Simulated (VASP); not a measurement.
A run of VASP 6.6.1 is set up as follows.

INCAR

```
ALGO = Normal
DIPOL = 0.5 0.5 0.372
EDIFF = 1E-6
ENCUT = 400
GGA = PS
GGA_COMPAT = F
IDIPOL = 3
ISIF = 2
ISMEAR = 0
IVDW = 12
LASPH = T
LCHARG = F
LDIPOL = T
LREAL = F
LWAVE = F
NBANDS = 20
NELM = 120
NELMDL = -8
PREC = Accurate
SIGMA = 0.04
```

Contents of KPOINTS:

```
k-points
0
Gamma
  12 12 1
```

File POSCAR:

```
Te2Mo
1.0
    3.3444423587      0.0000000000      0.0000000000
   -1.6722211794      2.8963720441      0.0000000000
    0.0000000000      0.0000000000     25.3000000000
Te Mo
2 1
Direct
    0.6666666667      0.3333333333      0.2990865361
    0.6666666667      0.3333333333      0.4456711665
    0.3333333333      0.6666666667      0.3723385944
```

Potentials or basis: VASP PAW PBE potentials, release 64 (Te, Mo_sv).

Run with:

```sh
$ cat potpaw_PBE.64/Te/POTCAR potpaw_PBE.64/Mo_sv/POTCAR > POTCAR
$ mpirun -np 1 vasp_std > vasp.out
```

Task: Predict the band gap on the k mesh.

Result: 0.94 eV (least direct gap 1.42 eV).

Task: What does it give for the largest force?

Result: 0.080 eV/Å.

Forces in eV/Å, atoms in the order of the input:
```
Te   0.000  0.000 -0.080
Te   0.000  0.000  0.056
Mo   0.000  0.000  0.024
```

Caveat: the PAW data sets were made with another functional, which shifts forces and pressure a little; spin-orbit coupling is left out, which moves the levels of the heavy elements.

Cost: the PBEsol+D3(BJ) single point behind this (3 atoms in its input) took 3.2 min (wall time) on one MPI rank of Intel Xeon (Emerald Rapids). The host was shared with other jobs, which can slow a run.
